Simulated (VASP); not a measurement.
Rb, 1 atom in the cell. The structure is cubic, space group Fm-3m (No. 225). The conventional cell has a = 7.292 Å, b = 7.292 Å, c = 7.292 Å, α = 90.00°, β = 90.00°, γ = 90.00°. This isn't the form of Rb at room conditions, which is bcc.

| Item | Value |
| --- | --- |
| Program | VASP 6.6.1 |
| Task | electric field gradients |
| Functional | PBE |
| Potentials or basis | VASP PAW PBE potentials, release 64 (Rb_sv) |
| Cutoff | 520 eV |
| k mesh | 11 × 11 × 11 |
| Occupations | fermi-dirac, width 0.03 eV |
| Spin | no spin polarisation |
| Dipole correction | no |
| Further INCAR settings | ALGO = Normal; EDIFF = 1e-08; NBANDS = 10 |

Potentials or basis: VASP PAW PBE potentials, release 64 (Rb_sv).

Launch:

```console
$ cat potpaw_PBE.64/Rb_sv/POTCAR > POTCAR
$ mpirun -np 1 vasp_std > vasp.out
```

Hardware: 1 thread of Intel(R) Xeon(R) Platinum 8488C (Sapphire Rapids) (shared host).

Q: Estimate the wall time of this run.

A: Run time: 43 s on 1 thread of Intel(R) Xeon(R) Platinum 8488C (Sapphire Rapids), with other jobs on the host, peak memory 0.25 GiB. Counts: scf iterations 13, k points 56.
